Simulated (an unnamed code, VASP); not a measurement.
Al5TeO4 in VASP and in the unnamed code

Contents of INCAR:

```
SYSTEM = Al5TeO4
PREC = Accurate
ENCUT = 520
EDIFF = 1E-7
ISMEAR = 0
SIGMA = 0.1
LREAL = .FALSE.
LASPH = .TRUE.
NELM = 80
ALGO = Normal
ISIF = 2
LWAVE = .FALSE.
LCHARG = .FALSE.
GGA = PE
NBANDS = 34
```

KPOINTS

```
Automatic mesh
0
G
  6 6 2
  0 0 0
```

The input POSCAR:

```
Al5TeO4
1.0
    3.2618138700      0.0000000000      0.0000000000
   -1.6309069400      2.8248136800      0.0000000000
    0.0000000000      0.0000000000     13.2378029500
Al Te O
5 1 4
Direct
    0.0000000000      0.0000000000      0.0000000000
    0.0000000000      0.0000000000      0.1586972000
    0.6666666700      0.3333333300      0.3173944000
    0.3333333300      0.6666666700      0.6826056000
    0.0000000000      0.0000000000      0.8413028000
    0.0000000000      0.0000000000      0.5000000000
    0.3333333300      0.6666666700      0.9206514000
    0.6666666700      0.3333333300      0.0793486000
    0.3333333300      0.6666666700      0.2380458000
    0.6666666700      0.3333333300      0.7619542000
```

Input for the unnamed code:

```yaml
crystal:
  lattice:
    - [3.26181387, 0.0, 0.0]
    - [-1.63090694, 2.82481368, 0.0]
    - [0.0, 0.0, 13.23780295]
  atoms:
    - { symbol: Al, position: [0.0, 0.0, 0.0] }
    - { symbol: Al, position: [0.0, 0.0, 0.1586972] }
    - { symbol: Al, position: [0.66666667, 0.33333333, 0.3173944] }
    - { symbol: Al, position: [0.33333333, 0.66666667, 0.6826056] }
    - { symbol: Al, position: [0.0, 0.0, 0.8413028] }
    - { symbol: Te, position: [0.0, 0.0, 0.5] }
    - { symbol: O, position: [0.33333333, 0.66666667, 0.9206514] }
    - { symbol: O, position: [0.66666667, 0.33333333, 0.0793486] }
    - { symbol: O, position: [0.33333333, 0.66666667, 0.2380458] }
    - { symbol: O, position: [0.66666667, 0.33333333, 0.7619542] }
basis:
  ecutwfc: 420
kpoints:
  mp_grid: { grid: [6, 6, 2] }
hamiltonian:
  xc: pbe
scf:
  occupations: { method: gaussian, width: 0.1 }
  lower_state_search: "off"
output:
  forces: true
  stress: true
  eigenvalues: true
```

Alike in both runs: task single point; functional PBE; k mesh 6 × 6 × 2; occupations gaussian, width 0.1 eV; no spin polarisation.

```csv
,VASP,unnamed code
version,VASP 6.6.1,unnamed code
potentials or method,"VASP PAW PBE potentials, release 64 (Al, Te, O)","scalar-relativistic, plane waves, PAW"
plane-wave cutoff (eV),520,420
valence electrons in the cell,45,55
```

```csv
,VASP,unnamed code,unnamed code less VASP
gap on the k mesh at the Fermi level (eV),none,none,-
pressure (GPa),21.0,21.1,+0.09
"traceless stress, the component that is largest in VASP (GPa)",20.40,20.38,-0.017
rms of the force components (eV/Å),1.521,1.522,+0.0006
```

Atom by atom the forces differ by 0.003 eV/Å (rms over components). A gap of «none» marks a metal or a gap that the smearing closes. VASP's potentials hold 45 valence electrons a cell and the unnamed code's 55, so a difference there can come from the potentials and not from the codes.

The k mesh is coarse, so the values compare programs but aren't converged. Spin-orbit coupling is off throughout.

Run times:

|  | VASP | unnamed code |
| --- | --- | --- |
| wall time | not given | 5.5 s |
| run on | 1 core | 1 thread |
| processor | Intel Xeon Platinum 8488C (Sapphire Rapids) | Intel Xeon at 2.7 GHz |
| launch command | `mpirun -np 1 vasp_std > vasp.out` | `dft run input.yaml --threads 1 --pin off --max-ram 2560MiB --backend cpu --events-out ev --progress --plain --runs-dir out` |

Each run was timed once on a shared host, so it is rough. A run may also have computed things that aren't shown. The unnamed code was a development build. These times show the scale of the cost.
